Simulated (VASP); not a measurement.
# MoW3 (P4/mmm) in VASP: further runs

MoW3 is run at these levels: PBE, r2SCAN; tasks: single point.

All numbers are computed with VASP 6.6.1; they aren't measurements. Logs are shortened: lines on timing, memory, paths and dates and some standing lists are left out, and cuts for length are marked.

## Step 1: The cell of the first run

The structure is tetragonal, space group P4/mmm (No. 123). The conventional cell has a = 4.502 Å, b = 4.502 Å, c = 3.176 Å, α = 90.00°, β = 90.00°, γ = 90.00°. Mo (site symmetry 4/mmm) has 12 W at 2.75 to 3.18 Å and 2 Mo at 3.18 Å within 3.6 Å. Within 3.6 Å of W (site symmetry mmm) lie 4 Mo at 2.75 Å and 10 W at 2.75 to 3.18 Å. Within 3.6 Å of W (site symmetry 4/mmm) lie 10 W at 2.75 to 3.18 Å and 4 Mo at 3.18 Å.

The cell was generated, and may not be a known phase.

## Step 2: Single point, PBE

The input, INCAR:

```
SYSTEM = MoW3
ALGO     = Normal         ! electronic algorithm
EDIFF    = 1E-6           ! SCF threshold, eV
ENCUT    = 500            ! plane-wave cutoff, eV
GGA      = PE             ! functional
GGA_COMPAT= .False.      
ISIF     = 2              ! what is computed and relaxed
ISMEAR   = 0              ! smearing method
LASPH    = .True.         ! aspherical terms in the spheres
LCHARG   = .True.         ! write CHGCAR
LELF     = .True.         ! ELF
LREAL    = .False.        ! projectors in reciprocal space
LVHAR    = .True.       
LWAVE    = .False.        ! write WAVECAR
NBANDS   = 36             ! bands
NELM     = 120            ! most SCF steps
PREC     = Accurate       ! precision mode
SIGMA    = 0.2            ! smearing width, eV
```

The input, KPOINTS:

```
k-points
0
Gamma
  5 5 5
  0 0 0
```

The input, POSCAR:

```
MoW3
1.0
    4.5015468207      0.0000000000      0.0000000000
    0.0000000000      4.5015468207      0.0000000000
    0.0000000000      0.0000000000      3.1762370057
Mo W
1 3
Direct
    0.0000000000      0.0000000000      0.0000000000
    0.0000000000      0.5000000000      0.5000000000
    0.5000000000      0.0000000000      0.5000000000
    0.5000000000      0.5000000000      0.0000000000
```

Potentials or basis: VASP PAW PBE potentials, release 64 (Mo_sv, W_sv).

Command:

```console
> cat potpaw_PBE.64/Mo_sv/POTCAR potpaw_PBE.64/W_sv/POTCAR > POTCAR
> mpirun -np 1 vasp_std > vasp.out
```

OUTCAR:

```text
SYSTEM = MoW3
   EDIFF = 1E-6
   ENCUT = 500
   GGA = PE
   ISIF = 2
   ISMEAR = 0
   LASPH = .True.
   LREAL = .False.
   NELM = 120
   PREC = Accurate

 ion  position               nearest neighbor table
   1  0.000  0.000  0.000-   2 2.75   3 2.75   2 2.75   3 2.75   2 2.75   2 2.75   3 2.75   3 2.75
                             4 3.18   4 3.18   4 3.18   4 3.18
   2  0.000  0.500  0.500-   1 2.75   4 2.75   1 2.75   4 2.75   1 2.75   1 2.75   4 2.75   4 2.75
                             3 3.18   3 3.18   3 3.18   3 3.18
   3  0.500  0.000  0.500-   1 2.75   4 2.75   1 2.75   4 2.75   4 2.75   4 2.75   1 2.75   1 2.75
                             2 3.18   2 3.18   2 3.18   2 3.18
   4  0.500  0.500  0.000-   2 2.75   3 2.75   2 2.75   3 2.75   3 2.75   3 2.75   2 2.75   2 2.75
                             1 3.18   1 3.18   1 3.18   1 3.18

  LATTYP: Found a simple tetragonal cell.
 ALAT       =     4.5015468207
 C/A-ratio  =     0.7055879084

  Lattice vectors:

 A1 = (   4.5015468207,   0.0000000000,   0.0000000000)
 A2 = (   0.0000000000,   4.5015468207,   0.0000000000)
 A3 = (   0.0000000000,   0.0000000000,   3.1762370057)

Analysis of symmetry for initial positions (statically):
=====================================================================
 Subroutine PRICEL returns:
 Original cell was already a primitive cell.

 Routine SETGRP: Setting up the symmetry group for a
 simple tetragonal supercell.

 Subroutine GETGRP returns: Found 16 space group operations
 (whereof 16 operations were pure point group operations)
 out of a pool of 16 trial point group operations.

The static configuration has the point symmetry D_4h.

Analysis of symmetry for dynamics (positions and initial velocities):
=====================================================================
 Subroutine PRICEL returns:
 Original cell was already a primitive cell.

 Routine SETGRP: Setting up the symmetry group for a
 simple tetragonal supercell.

 Subroutine GETGRP returns: Found 16 space group operations
 (whereof 16 operations were pure point group operations)
 out of a pool of 16 trial point group operations.

The dynamic configuration has the point symmetry D_4h.

 Subroutine INISYM returns: Found 16 space group operations
 (whereof 16 operations are pure point group operations),
 and found     1 'primitive' translations

----------------------------------------------------------------------------------------

                                     Primitive cell

  volume of cell :      64.3630

  direct lattice vectors                    reciprocal lattice vectors
     4.501546821  0.000000000  0.000000000     0.222145862  0.000000000  0.000000000
     0.000000000  4.501546821  0.000000000     0.000000000  0.222145862  0.000000000
     0.000000000  0.000000000  3.176237006     0.000000000  0.000000000  0.314837967

  length of vectors
     4.501546821  4.501546821  3.176237006     0.222145862  0.222145862  0.314837967

  position of ions in fractional coordinates (direct lattice)
     0.000000000  0.000000000  0.000000000
     0.000000000  0.500000000  0.500000000
     0.500000000  0.000000000  0.500000000
     0.500000000  0.500000000  0.000000000

  ion indices of the primitive-cell ions
   primitive index   ion index
                 1           1
                 2           2
                 3           3
                 4           4

----------------------------------------------------------------------------------------

 KPOINTS: k-points

Automatic generation of k-mesh.
 Grid dimensions read from file:
 generate k-points for:    5    5    5

 Generating k-lattice:

  Cartesian coordinates                     Fractional coordinates (reciprocal lattice)
     0.044429172  0.000000000  0.000000000     0.200000000  0.000000000  0.000000000
     0.000000000  0.044429172  0.000000000     0.000000000  0.200000000  0.000000000
     0.000000000  0.000000000  0.062967593     0.000000000  0.000000000  0.200000000

  Length of vectors
     0.044429172  0.044429172  0.062967593

  Shift w.r.t. Gamma in fractional coordinates (k-lattice)
     0.000000000  0.000000000  0.000000000

 Subroutine IBZKPT returns following result:
 ===========================================

 Found     18 irreducible k-points:

 Following reciprocal coordinates:
            Coordinates               Weight
  0.000000  0.000000  0.000000      1.000000
  0.200000  0.000000  0.000000      4.000000
  0.400000  0.000000  0.000000      4.000000
  0.200000  0.200000  0.000000      4.000000
  0.400000  0.200000  0.000000      8.000000
  0.400000  0.400000  0.000000      4.000000
[... 10 lines left out ...]
  0.400000  0.200000  0.400000     16.000000
  0.400000  0.400000  0.400000      8.000000
   k-points           NKPTS =     18   k-points in BZ     NKDIM =     18   number of bands    NBANDS=     36
   number of dos      NEDOS =    301   number of ions     NIONS =      4
   total plane-waves  NPLWV =  31104
   dimension x,y,z NGX =    36 NGY =   36 NGZ =   24
   dimension x,y,z NGXF=    72 NGYF=   72 NGZF=   48
   ions per type =               1   3
   NGX,Y,Z   is equivalent  to a cutoff of  13.30, 13.30, 12.56 a.u.
   NGXF,Y,Z  is equivalent  to a cutoff of  26.59, 26.59, 25.12 a.u.
 SYSTEM =  MoW3
   PREC   = accura    normal or accurate (medium, high low for compatibility)
   ISTART =      0    job   : 0-new  1-cont  2-samecut
   ICHARG =      2    charge: 1-file 2-atom 10-const
   ISPIN  =      1    spin polarized calculation?
   LNONCOLLINEAR =      F non collinear calculations
   LSORBIT =      F    spin-orbit coupling
   LASPH  =      T    aspherical Exc in radial PAW
   ENCUT  =  500.0 eV  36.75 Ry    6.06 a.u.   8.21  8.21  5.79*2*pi/ulx,y,z
   NELM   =    120;   NELMIN=  2; NELMDL= -5     # of ELM steps
   EDIFF  = 0.1E-05   stopping-criterion for ELM
   LREAL  =      F    real-space projection
   EDIFFG = 0.1E-04   stopping-criterion for IOM
   NSW    =      0    number of steps for IOM
   IBRION =     -1    ionic relax: 0-MD 1-quasi-New 2-CG
   NFREE  =      0    steps in history (QN), initial steepest desc. (CG)
   ISIF   =      2    stress and relaxation
   ISYM   =      2    0-nonsym 1-usesym 2-fastsym
   POTIM  = 0.5000    time-step for ionic-motion
   TEBEG  =    0.0;   TEEND  =   0.0 temperature during run
   PSTRESS=    0.0 pullay stress
   NELECT =      56.0000    total number of electrons
   NUPDOWN=      -1.0000    fix difference up-down
   EMIN   =  10.00;   EMAX   =-10.00  energy-range for DOS
   EFERMI =   0.00;   METHOD = LEGACY
   ISMEAR =     0;   SIGMA  =   0.20  broadening in eV -4-tet -1-fermi 0-gaus
   EFERMI_NEDOS =   21; number of points for ismear=-14 and -15
   IALGO  =     38    algorithm
   IMIX   =      4    mixing-type and parameters
     AMIX     =   0.40;   BMIX     =  1.00
     AMIX_MAG =   1.60;   BMIX_MAG =  1.00
  volume/ion in A,a.u.               =      16.09       108.59
  Fermi-wavevector in a.u.,A,eV,Ry     =   1.562879  2.953413 33.233465  2.442591
  Thomas-Fermi vector in A             =   2.665733
   LORBIT       =      0    0 simple, 1 ext, 2 COOP (PROOUT), +10 PAW based schemes
   GGA     = PE    functional components
   LHFCALC =     F    Hartree Fock is set to
   AEXX    =    0.0000 exact exchange contribution
   IVDW    =     0    specifies the selected vdW correction
   LEPSILON=     F    determine dielectric tensor
   LRPA    =     F    only Hartree local field effects (RPA)
 non-spin polarized calculation
 Gauss-broadening in eV      SIGMA  =   0.20
  energy-cutoff  :      500.00
  volume of cell :       64.36
 maximum number of plane-waves:      1643
 NGX is ok and might be reduce to    36

 number of electron      55.9999994 magnetization

 Free energy of the ion-electron system (eV)
  ---------------------------------------------------
  ext. energy  EPLUGINS =         0.00000000
  ---------------------------------------------------
  free energy    TOTEN  =       -49.78670971 eV

  energy without entropy =      -49.73372183  energy(sigma->0) =      -49.76021577

 E-fermi :  11.5481     XC(G=0): -13.4801

 val. band max:       11.5470225867   @ k =   0.4000   0.0000   0.0000
 cond. band min:      11.5506481613   @ k =   0.2000   0.0000   0.2000
 fundamental gap:      0.0036255747
 Fermi energy:        11.5480925768

 k-point     1 :       0.0000    0.0000    0.0000
  band No.  band energies     occupation
      1     -62.7587      2.00000
      2     -62.7054      2.00000
      3     -62.5600      2.00000
      4     -49.6141      2.00000
      5     -27.4391      2.00000
      6     -27.4391      2.00000
[... 28 lines left out ...]
     35      16.0414      0.00000
     36      16.0480      0.00000

 k-point     2 :       0.2000    0.0000    0.0000
  band No.  band energies     occupation
      1     -62.7520      2.00000
      2     -62.7070      2.00000
      3     -62.5651      2.00000
      4     -49.6145      2.00000
      5     -27.4228      2.00000
      6     -27.3433      2.00000
[... 28 lines left out ...]
     35      14.5752      0.00000
     36      15.8998      0.00000

 k-point     3 :       0.4000    0.0000    0.0000
  band No.  band energies     occupation
      1     -62.7383      2.00000
      2     -62.7121      2.00000
      3     -62.5739      2.00000
      4     -49.6152      2.00000
      5     -27.3935      2.00000
      6     -27.0974      2.00000
[... 28 lines left out ...]
     35      13.8694      0.00000
     36      13.9478      0.00000

 k-point     4 :       0.2000    0.2000    0.0000
  band No.  band energies     occupation
      1     -62.7454      2.00000
      2     -62.7082      2.00000
      3     -62.5707      2.00000
      4     -49.6149      2.00000
      5     -27.3481      2.00000
      6     -27.3091      2.00000
[... 28 lines left out ...]
     35      14.9335      0.00000
     36      15.1586      0.00000

 k-point     5 :       0.4000    0.2000    0.0000
  band No.  band energies     occupation
      1     -62.7317      2.00000
      2     -62.7122      2.00000
      3     -62.5805      2.00000
      4     -49.6156      2.00000
      5     -27.3073      2.00000
      6     -27.0846      2.00000
[... 421 lines left out ...]
 k-point    16 :       0.2000    0.2000    0.4000
  band No.  band energies     occupation
      1     -62.7143      2.00000
      2     -62.7006      2.00000
      3     -62.5866      2.00000
      4     -49.5988      2.00000
      5     -27.3372      2.00000
      6     -27.2041      2.00000
[... 28 lines left out ...]
     35      14.5385      0.00000
     36      14.6471      0.00000

 k-point    17 :       0.4000    0.2000    0.4000
  band No.  band energies     occupation
      1     -62.7095      2.00000
      2     -62.7041      2.00000
      3     -62.5878      2.00000
      4     -49.5987      2.00000
      5     -27.4187      2.00000
      6     -27.3180      2.00000
[... 28 lines left out ...]
     35      14.7012      0.00000
     36      15.3983      0.00000

 k-point    18 :       0.4000    0.4000    0.4000
  band No.  band energies     occupation
      1     -62.7072      2.00000
      2     -62.7051      2.00000
      3     -62.5892      2.00000
      4     -49.5987      2.00000
      5     -27.5119      2.00000
      6     -27.3451      2.00000
[... 28 lines left out ...]
     35      14.7190      0.00000
     36      15.9332      0.00000

------------------------ aborting loop because EDIFF is reached ----------------------------------------

  FORCE on cell =-STRESS in cart. coord.  units (eV):
  Direction    XX          YY          ZZ          XY          YZ          ZX
  --------------------------------------------------------------------------------------
  -------------------------------------------------------------------------------------
  Total        0.1888745      0.1888745      0.1571153      0.0000000      0.0000000      0.0000000
  in kB        4.7016194      4.7016194      3.9110442      0.0000000      0.0000000      0.0000000
  external PRESSURE =       4.4380943 kB  Pullay stress =       0.0000000 kB

 VOLUME and BASIS-vectors are now :
 -----------------------------------------------------------------------------
  energy-cutoff  :      500.00
  volume of cell :       64.36
      direct lattice vectors                 reciprocal lattice vectors
     4.501546821  0.000000000  0.000000000     0.222145862  0.000000000  0.000000000
     0.000000000  4.501546821  0.000000000     0.000000000  0.222145862  0.000000000
     0.000000000  0.000000000  3.176237006     0.000000000  0.000000000  0.314837967

 POSITION                                       TOTAL-FORCE (eV/Angst)
 -----------------------------------------------------------------------------------
      0.00000      0.00000      0.00000         0.000000      0.000000      0.000000
      0.00000      2.25077      1.58812         0.000000      0.000000      0.000000
      2.25077      0.00000      1.58812         0.000000      0.000000      0.000000
      2.25077      2.25077      0.00000         0.000000      0.000000      0.000000
 -----------------------------------------------------------------------------------
    total drift:                                0.000000      0.000000      0.000000

  FREE ENERGIE OF THE ION-ELECTRON SYSTEM (eV)
  ---------------------------------------------------
  free  energy   TOTEN  =       -49.7867097081 eV

  energy  without entropy=      -49.7337218257  energy(sigma->0) =      -49.76021577
```

Run time: 34 s. Hardware: 1 thread of Intel Xeon 8481C, shared host; peak memory 0.19 GiB.

Results:

```
Free energy            : -49.7867 eV
Pressure               : 0.4 GPa
Band gap on the k mesh : zero (bands 28 and 29 overlap by 1.09 eV)
```

Stress tensor (GPa, compression positive):
```
0.47 0.00 0.00
0.00 0.47 0.00
0.00 0.00 0.39
```

Levels at points of the mesh, in eV from the Fermi level:
```csv
k point,band 24,band 25,band 26,band 27,band 28,band 29,band 30,band 31,band 32,band 33
"(0.00, 0.00, 0.00)",-1.36,-1.34,-1.34,0.74,0.74,1.65,1.84,1.89,2.12,2.67
```

Caveat: the k points lie up to 0.40 Å⁻¹ apart, too coarse for converged energies and pressures of a metal; spin-orbit coupling is left out, which moves the levels of the heavy elements.

## Step 3: Single point, r2SCAN

This run uses another cell than the first one, of 16.05 Å³/atom.

The input, POSCAR:

```
MoW3
1.0
    3.1777094917      0.0000000000      0.0000000000
    0.0000000000      3.1777094917      0.0000000000
    0.0000000000      0.0000000000      6.3566520185
Mo W
1 3
Direct
    0.0000000000      0.0000000000      0.0000000000
    0.5000000000      0.5000000000      0.2490914169
    0.0000000000      0.0000000000      0.5000000000
    0.5000000000      0.5000000000      0.7509085831
```

The input, INCAR.step1:

```
SYSTEM = MoW3
PREC = Accurate
ENCUT = 550
ISMEAR = 0
SIGMA = 0.1
LREAL = .False.
LASPH = .True.
NELM = 120
NBANDS = 36
GGA = PE
ALGO = Normal
EDIFF = 1E-5
LWAVE = .True.
LCHARG = .False.
GGA_COMPAT = .False.
```

The input, INCAR.step2:

```
SYSTEM = MoW3
PREC = Accurate
ENCUT = 550
EDIFF = 1E-6
ISMEAR = 0
SIGMA = 0.1
LREAL = .False.
LASPH = .True.
NELM = 120
ALGO = Normal
ISIF = 2
LWAVE = .False.
LCHARG = .False.
METAGGA = R2SCAN
LMIXTAU = .True.
NBANDS = 36
ISTART = 1
GGA_COMPAT = .False.
```

The input, KPOINTS:

```
regular mesh
0
Gamma
  12 12 6
  0 0 0
```

Potentials or basis: VASP PAW PBE potentials, release 64 (Mo_sv, W_sv).

Command:

```console
> cat potpaw_PBE.64/Mo_sv/POTCAR potpaw_PBE.64/W_sv/POTCAR > POTCAR
> cp INCAR.step1 INCAR
> mpirun -np 1 vasp_std > vasp.out
> cp INCAR.step2 INCAR
> mpirun -np 1 vasp_std > vasp.out
```

It took 15 min on 1 thread of Oxide Virtual Turin-like, shared host; peak memory 0.31 GiB.

It converged, with:

```yaml
Free_energy: -180.1457 eV
Pressure: -2.7 GPa
Largest_force: 0.023 eV/Å
Band_gap_on_the_k_mesh: zero (bands 28 and 29 overlap by 1.25 eV)
```

Forces in eV/Å, atoms in the order of the input:
```
Mo   0.000  0.000  0.000
W    0.000  0.000  0.023
W    0.000  0.000  0.000
W    0.000  0.000 -0.023
```

Levels at points of the mesh, in eV from the Fermi level:
| k point | band 26 | band 27 | band 28 | band 29 | band 30 | band 31 |
| --- | --- | --- | --- | --- | --- | --- |
| (0.00, 0.00, 0.00) | -1.32 | -0.69 | -0.69 | -0.53 | -0.53 | 1.09 |
| (0.50, 0.00, 0.00) | -0.71 | -0.55 | -0.53 | 0.71 | 0.72 | 1.08 |
| (0.50, 0.50, 0.00) | -3.02 | 0.71 | 0.71 | 2.04 | 2.24 | 2.54 |
| (0.00, 0.00, 0.50) | -1.31 | -0.75 | -0.53 | 0.35 | 0.51 | 1.67 |
| (0.50, 0.00, 0.50) | -1.99 | -1.95 | -1.95 | 0.89 | 0.92 | 1.15 |
| (0.50, 0.50, 0.50) | -1.30 | -0.96 | -0.96 | 2.29 | 2.54 | 2.69 |

Caveat: the PAW data sets were made with another functional, which shifts forces and pressure a little; spin-orbit coupling is left out, which moves the levels of the heavy elements.

The gap in the log of VASP goes by the Fermi energy; the results here count the filled bands.